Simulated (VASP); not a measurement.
# Mg12H (a cell with a defect) in VASP: relaxation of the atoms with PBE+D3(BJ)

Aim: the relaxation of the atoms of Mg12H (a cell with a defect) with PBE+D3(BJ).

Everything below comes from runs of VASP 6.6.1. Logs are shortened: lines on timing, memory, paths and dates and some standing lists are left out, and cuts for length are marked.

## (1) The cell of the first run

The cell holds a defect, 13 atoms: a = 6.420 Å, b = 9.630 Å, c = 5.213 Å, α = 90.00°, β = 90.00°, γ = 120.00°.

## (2) Relaxation of the atoms, PBE+D3(BJ)

INCAR reads:

```
SYSTEM = Mg12H
PREC = Accurate ; ENCUT = 520
EDIFF = 1E-6 ; ISMEAR = -1
SIGMA = 0.1 ; LREAL = .FALSE.
LASPH = .TRUE. ; NELM = 80
ALGO = Normal ; ISIF = 2
LWAVE = .FALSE. ; LCHARG = .FALSE.
GGA = PE ; IVDW = 12
IBRION = 2 ; NSW = 45
EDIFFG = -0.08
```

KPOINTS reads:

```
regular mesh
0
G
  2 2 2
  0 0 0
```

POSCAR reads:

```
Mg12H
1.0
    6.4200000000      0.0000000000      0.0000000000
   -4.8150000000      8.3398250000      0.0000000000
    0.0000000000      0.0000000000      5.2130400000
Mg H
12 1
Direct
    0.0000000000      0.0000000000      0.0000000000
    0.1666667000      0.2222222000      0.5000000000
    0.0000000000      0.3333333000      0.0000000000
    0.1666667000      0.5555556000      0.5000000000
    0.0000000000      0.6666667000      0.0000000000
    0.1666667000      0.8888889000      0.5000000000
    0.5000000000      0.0000000000      0.0000000000
    0.6666667000      0.2222222000      0.5000000000
    0.5000000000      0.3333333000      0.0000000000
    0.6666667000      0.5555556000      0.5000000000
    0.5000000000      0.6666667000      0.0000000000
    0.6666667000      0.8888889000      0.5000000000
    0.3362396000      0.7831268000      0.2415615000
```

Potentials or basis: VASP PAW PBE potentials, release 64 (Mg, H).

On the command line:

```bash
> cat potpaw_PBE.64/Mg/POTCAR potpaw_PBE.64/H/POTCAR > POTCAR
> mpirun -np 1 vasp_std > vasp.out
```

OUTCAR:

```text
SYSTEM = Mg12H
   PREC = Accurate
   ENCUT = 520
   EDIFF = 1E-6
   ISMEAR = -1
   LREAL = .FALSE.
   LASPH = .TRUE.
   NELM = 80
   ISIF = 2
   GGA = PE
   IVDW = 12
   IBRION = 2
   NSW = 45
   EDIFFG = -0.08
 IVDW          = 12

 ion  position               nearest neighbor table
   1  0.000  0.000  0.000-  12 3.20  12 3.20   2 3.20   2 3.20   6 3.20   6 3.20   5 3.21   3 3.21
                             9 3.21  11 3.21   7 3.21   7 3.21
   2  0.167  0.222  0.500-   9 3.20   9 3.20   1 3.20   1 3.20   3 3.20   3 3.20   6 3.21  12 3.21
                             8 3.21   8 3.21  10 3.21   4 3.21
   3  0.000  0.333  0.000-   8 3.20   8 3.20   2 3.20   2 3.20   4 3.20   4 3.20   1 3.21   7 3.21
                             9 3.21   9 3.21  11 3.21   5 3.21
   4  0.167  0.556  0.500-  11 3.20  11 3.20   5 3.20   5 3.20   3 3.20   3 3.20   6 3.21  12 3.21
                            10 3.21  10 3.21   8 3.21   2 3.21
   5  0.000  0.667  0.000-  13 2.25  10 3.20  10 3.20   6 3.20   6 3.20   4 3.20   4 3.20   1 3.21
                             7 3.21  11 3.21  11 3.21   9 3.21   3 3.21
   6  0.167  0.889  0.500-  13 2.27   7 3.20   7 3.20   5 3.20   5 3.20   1 3.20   1 3.20   2 3.21
                             4 3.21   8 3.21  10 3.21  12 3.21  12 3.21
   7  0.500  0.000  0.000-  13 2.20   6 3.20   6 3.20   8 3.20   8 3.20  12 3.20  12 3.20  11 3.21
                             9 3.21   3 3.21   5 3.21   1 3.21   1 3.21
   8  0.667  0.222  0.500-   3 3.20   3 3.20   7 3.20   7 3.20   9 3.20   9 3.20  12 3.21   6 3.21
                             2 3.21   2 3.21   4 3.21  10 3.21
   9  0.500  0.333  0.000-   2 3.20   2 3.20   8 3.20   8 3.20  10 3.20  10 3.20   7 3.21   1 3.21
                             3 3.21   3 3.21   5 3.21  11 3.21
  10  0.667  0.556  0.500-   5 3.20   5 3.20  11 3.20  11 3.20   9 3.20   9 3.20  12 3.21   6 3.21
                             4 3.21   4 3.21   2 3.21   8 3.21
  11  0.500  0.667  0.000-  13 2.26   4 3.20   4 3.20  12 3.20  12 3.20  10 3.20  10 3.20   7 3.21
                             1 3.21   5 3.21   5 3.21   3 3.21   9 3.21
  12  0.667  0.889  0.500-   1 3.20   1 3.20  11 3.20  11 3.20   7 3.20   7 3.20   8 3.21  10 3.21
                             2 3.21   4 3.21   6 3.21   6 3.21
  13  0.336  0.783  0.242-   7 2.20   5 2.25  11 2.26   6 2.27

  LATTYP: Found a simple monoclinic cell.
 ALAT       =     6.4200000000
 B/A-ratio  =     0.8120000000
 C/A-ratio  =     1.3228757108
 COS(beta)  =    -0.1889822286

  Lattice vectors:

 A1 = (   6.4200000000,   0.0000000000,   0.0000000000)
 A2 = (   0.0000000000,   0.0000000000,   5.2130400000)
 A3 = (  -1.6050000000,  -8.3398250000,   0.0000000000)

Analysis of symmetry for initial positions (statically):
=====================================================================
 Subroutine PRICEL returns:
 Original cell was already a primitive cell.

 Routine SETGRP: Setting up the symmetry group for a
 simple monoclinic supercell.

 Subroutine GETGRP returns: Found  1 space group operations
 (whereof  1 operations were pure point group operations)
 out of a pool of  4 trial point group operations.

The static configuration has the point symmetry C_1 .

Analysis of symmetry for dynamics (positions and initial velocities):
=====================================================================
 Subroutine PRICEL returns:
 Original cell was already a primitive cell.

 Routine SETGRP: Setting up the symmetry group for a
 simple monoclinic supercell.

 Subroutine GETGRP returns: Found  1 space group operations
 (whereof  1 operations were pure point group operations)
 out of a pool of  4 trial point group operations.

The dynamic configuration has the point symmetry C_1 .

 Subroutine INISYM returns: Found  1 space group operations
 (whereof  1 operations are pure point group operations),
 and found     1 'primitive' translations

----------------------------------------------------------------------------------------

                                     Primitive cell

  volume of cell :     279.1149

  direct lattice vectors                    reciprocal lattice vectors
     6.420000000  0.000000000  0.000000000     0.155763240  0.089929945  0.000000000
    -4.815000000  8.339825000  0.000000000     0.000000000  0.119906593  0.000000000
     0.000000000  0.000000000  5.213040000     0.000000000  0.000000000  0.191826650

  length of vectors
     6.420000000  9.630000313  5.213040000     0.179859895  0.119906593  0.191826650

  position of ions in fractional coordinates (direct lattice)
     0.000000000  0.000000000  0.000000000
     0.166666700  0.222222200  0.500000000
     0.000000000  0.333333300  0.000000000
     0.166666700  0.555555600  0.500000000
     0.000000000  0.666666700  0.000000000
     0.166666700  0.888888900  0.500000000
     0.500000000  0.000000000  0.000000000
     0.666666700  0.222222200  0.500000000
     0.500000000  0.333333300  0.000000000
     0.666666700  0.555555600  0.500000000
     0.500000000  0.666666700  0.000000000
     0.666666700  0.888888900  0.500000000
     0.336239600  0.783126800  0.241561500

  ion indices of the primitive-cell ions
   primitive index   ion index
                 1           1
                 2           2
                 3           3
                 4           4
                 5           5
                 6           6
                 7           7
                 8           8
                 9           9
                10          10
                11          11
                12          12
                13          13

----------------------------------------------------------------------------------------

 KPOINTS: regular mesh

Automatic generation of k-mesh.
 Grid dimensions read from file:
 generate k-points for:    2    2    2

 Generating k-lattice:

  Cartesian coordinates                     Fractional coordinates (reciprocal lattice)
     0.077881620  0.044964972  0.000000000     0.500000000  0.000000000  0.000000000
     0.000000000  0.059953296  0.000000000     0.000000000  0.500000000  0.000000000
     0.000000000  0.000000000  0.095913325     0.000000000  0.000000000  0.500000000

  Length of vectors
     0.089929947  0.059953296  0.095913325

  Shift w.r.t. Gamma in fractional coordinates (k-lattice)
     0.000000000  0.000000000  0.000000000

 Subroutine IBZKPT returns following result:
 ===========================================

 Found      8 irreducible k-points:

 Following reciprocal coordinates:
            Coordinates               Weight
  0.000000  0.000000  0.000000      1.000000
  0.500000  0.000000  0.000000      1.000000
  0.000000  0.500000  0.000000      1.000000
  0.500000  0.500000  0.000000      1.000000
  0.000000  0.000000  0.500000      1.000000
  0.500000  0.000000  0.500000      1.000000
  0.000000  0.500000  0.500000      1.000000
  0.500000  0.500000  0.500000      1.000000
   k-points           NKPTS =      8   k-points in BZ     NKDIM =      8   number of bands    NBANDS=     19
   number of dos      NEDOS =    301   number of ions     NIONS =     13
   total plane-waves  NPLWV = 138240
   dimension x,y,z NGX =    48 NGY =   72 NGZ =   40
   dimension x,y,z NGXF=    96 NGYF=  144 NGZF=   80
   ions per type =              12   1
   NGX,Y,Z   is equivalent  to a cutoff of  12.43, 12.43, 12.76 a.u.
   NGXF,Y,Z  is equivalent  to a cutoff of  24.86, 24.86, 25.51 a.u.
 SYSTEM =  Mg12H
   PREC   = accura    normal or accurate (medium, high low for compatibility)
   ISTART =      0    job   : 0-new  1-cont  2-samecut
   ICHARG =      2    charge: 1-file 2-atom 10-const
   ISPIN  =      1    spin polarized calculation?
   LNONCOLLINEAR =      F non collinear calculations
   LSORBIT =      F    spin-orbit coupling
   LASPH  =      T    aspherical Exc in radial PAW
   ENCUT  =  520.0 eV  38.22 Ry    6.18 a.u.  11.94 17.91  9.69*2*pi/ulx,y,z
   NELM   =     80;   NELMIN=  2; NELMDL= -5     # of ELM steps
   EDIFF  = 0.1E-05   stopping-criterion for ELM
   LREAL  =      F    real-space projection
   EDIFFG = -.8E-01   stopping-criterion for IOM
   NSW    =     45    number of steps for IOM
   IBRION =      2    ionic relax: 0-MD 1-quasi-New 2-CG
   NFREE  =      1    steps in history (QN), initial steepest desc. (CG)
   ISIF   =      2    stress and relaxation
   ISYM   =      2    0-nonsym 1-usesym 2-fastsym
   POTIM  = 0.5000    time-step for ionic-motion
   TEBEG  =    0.0;   TEEND  =   0.0 temperature during run
   PSTRESS=    0.0 pullay stress
   NELECT =      25.0000    total number of electrons
   NUPDOWN=      -1.0000    fix difference up-down
   EMIN   =  10.00;   EMAX   =-10.00  energy-range for DOS
   EFERMI =   0.00;   METHOD = LEGACY
   ISMEAR =    -1;   SIGMA  =   0.10  broadening in eV -4-tet -1-fermi 0-gaus
   EFERMI_NEDOS =   21; number of points for ismear=-14 and -15
   IALGO  =     38    algorithm
   IMIX   =      4    mixing-type and parameters
     AMIX     =   0.40;   BMIX     =  1.00
     AMIX_MAG =   1.60;   BMIX_MAG =  1.00
  volume/ion in A,a.u.               =      21.47       144.89
  Fermi-wavevector in a.u.,A,eV,Ry     =   0.732477  1.384180  7.299827  0.536522
  Thomas-Fermi vector in A             =   1.824949
   LORBIT       =      0    0 simple, 1 ext, 2 COOP (PROOUT), +10 PAW based schemes
   GGA     = PE    functional components
   LHFCALC =     F    Hartree Fock is set to
   AEXX    =    0.0000 exact exchange contribution
   IVDW    =    12    specifies the selected vdW correction
   LEPSILON=     F    determine dielectric tensor
   LRPA    =     F    only Hartree local field effects (RPA)
 conjugate gradient relaxation of ions
 non-spin polarized calculation
  energy-cutoff  :      520.00
  volume of cell :      279.11
 maximum number of plane-waves:      7532
 NGX is ok and might be reduce to    48

--------------------------------------- Ionic step        1  -------------------------------------------

 number of electron      25.0000000 magnetization

 Free energy of the ion-electron system (eV)
  ---------------------------------------------------
  ext. energy  EPLUGINS =         0.00000000
  ---------------------------------------------------
  free energy    TOTEN  =       -21.06925738 eV

  energy without entropy =      -20.88495425  energy(sigma->0) =      -20.97710581

------------------------ aborting loop because EDIFF is reached ----------------------------------------

 Edisp (eV)   -3.46515

 E8    (eV) :    -1.5050

  FORCE on cell =-STRESS in cart. coord.  units (eV):
  Direction    XX          YY          ZZ          XY          YZ          ZX
  --------------------------------------------------------------------------------------
  -------------------------------------------------------------------------------------
  Total      -6.13595    -4.29501    -0.50966     0.95208    -0.09744    -0.10188
  in kB     -35.22164   -24.65426    -2.92553     5.46515    -0.55935    -0.58480
  external pressure =      -20.93 kB  Pullay stress =        0.00 kB
[... 83 lines left out ...]
  energy  without entropy=      -24.3606602596  energy(sigma->0) =      -24.45201967

--------------------------------------- Ionic step        3  -------------------------------------------

 number of electron      25.0000000 magnetization

 Free energy of the ion-electron system (eV)
  ---------------------------------------------------
  ext. energy  EPLUGINS =         0.00000000
  ---------------------------------------------------
  free energy    TOTEN  =       -21.08733899 eV

  energy without entropy =      -20.90775776  energy(sigma->0) =      -20.99754838

 E-fermi :   2.4632     XC(G=0):  -8.5054

 val. band max:        2.4391964325   @ k =   0.0000   0.5000   0.0000
 cond. band min:       2.5247773744   @ k =   0.5000   0.0000   0.0000
 fundamental gap:      0.0855809419
 Fermi energy:         2.4632298141

 k-point     1 :       0.0000    0.0000    0.0000
  band No.  band energies     occupation
      1      -4.7921      2.00000
      2      -2.9772      2.00000
      3      -2.1349      2.00000
      4      -1.2023      2.00000
      5      -0.5751      2.00000
      6       0.0176      2.00000
[... 11 lines left out ...]
     18       4.3844      0.00000
     19       4.4543      0.00000
[... 196 lines left out ...]
  FREE ENERGIE OF THE ION-ELECTRON SYSTEM (eV)
  ---------------------------------------------------
  free  energy   TOTEN  =       -24.5524549316 eV

  energy  without entropy=      -24.3728736944  energy(sigma->0) =      -24.46266431

 reached required accuracy - stopping structural energy minimisation
```

It took 3.1 min on 1 thread of Intel Xeon 8481C, shared host; peak memory 0.39 GiB.

What came out:

```
Free energy                  : -24.5525 eV
Energy gained by relaxing    : 1.4 meV/atom
Ionic steps                  : 3
Pressure after relaxing      : -2.1 GPa
Largest force after relaxing : 0.068 eV/Å
Band gap on the k mesh       : zero (an odd number of electrons rules out a gap without spin polarisation)
Dispersion energy per atom   : -0.267 eV
```

Forces in eV/Å, atoms in the order of the input:
```
Mg  -0.016  0.033  0.017
Mg   0.014  0.009  0.001
Mg   0.001 -0.003  0.068
Mg  -0.006  0.015 -0.031
Mg   0.023 -0.007  0.015
Mg   0.019 -0.017  0.003
Mg   0.006 -0.012  0.031
Mg  -0.001  0.007 -0.065
Mg  -0.015 -0.005 -0.003
Mg   0.015 -0.030 -0.020
Mg  -0.019  0.020 -0.005
Mg  -0.024  0.009 -0.017
H    0.004 -0.019  0.007
```

The path:
| step | energy change (eV) | largest force (eV/Å) | pressure (GPa) |
| --- | --- | --- | --- |
| 1 | 0.0000 | 0.1711 | -2.09 |
| 2 | -0.0090 | 0.1248 | -2.09 |
| 3 | -0.0180 | 0.0683 | -2.08 |

Final structure:
```xyz
13
Lattice="6.4200 0.0000 0.0000 -4.8150 8.3398 0.0000 0.0000 0.0000 5.2130" Properties=species:S:1:pos:R:3 pbc="T T T"
Mg   -0.0053    0.0115    5.1893
Mg    0.0054    1.8555    2.6300
Mg   -1.6027    2.7787    5.2117
Mg   -1.6078    4.6392    2.6211
Mg   -3.2006    5.5573    5.1897
Mg   -3.2011    7.4097    2.6334
Mg   -1.6016    8.3350    5.1977
Mg    3.2074    1.8554    2.6090
Mg    1.5996    2.7785    5.1892
Mg    1.6095    4.6223    2.6293
Mg   -0.0087    5.5637    5.1864
Mg   -0.0098    7.4155    2.6298
H    -1.6114    6.5277    1.2601
```

Levels at points of the mesh, in eV from the Fermi level:
| k point | band 9 | band 10 | band 11 | band 12 | band 13 | band 14 | band 15 | band 16 |
| --- | --- | --- | --- | --- | --- | --- | --- | --- |
| (0.00, 0.00, 0.00) | -1.15 | -0.60 | -0.03 | 0.19 | 0.44 | 0.64 | 0.71 | 1.37 |
| (0.50, 0.00, 0.00) | -0.37 | -0.35 | -0.08 | -0.05 | 0.06 | 0.09 | 0.45 | 0.52 |
| (0.00, 0.50, 0.00) | -1.42 | -1.00 | -0.70 | -0.56 | -0.19 | -0.02 | 1.18 | 1.90 |
| (0.50, 0.50, 0.00) | -0.31 | -0.18 | 0.11 | 0.80 | 0.99 | 1.03 | 1.09 | 1.13 |
| (0.00, 0.00, 0.50) | -1.73 | -1.71 | -1.11 | -0.98 | -0.52 | -0.35 | 0.90 | 1.34 |
| (0.50, 0.00, 0.50) | -1.33 | -0.65 | -0.62 | -0.61 | 0.40 | 0.95 | 1.02 | 1.03 |
| (0.00, 0.50, 0.50) | -1.26 | -1.00 | -0.98 | -0.94 | -0.59 | -0.37 | -0.34 | -0.29 |
| (0.50, 0.50, 0.50) | -2.14 | -1.86 | -1.85 | -1.84 | 1.13 | 2.35 | 2.41 | 2.43 |

Caveat: the k points lie up to 0.60 Å⁻¹ apart, too coarse for converged energies and pressures of a metal; the relaxation stopped at a loose force limit of 0.08 eV/Å, so its end isn't a converged minimum.

The gap in the log of VASP goes by the Fermi energy; the results here count the filled bands.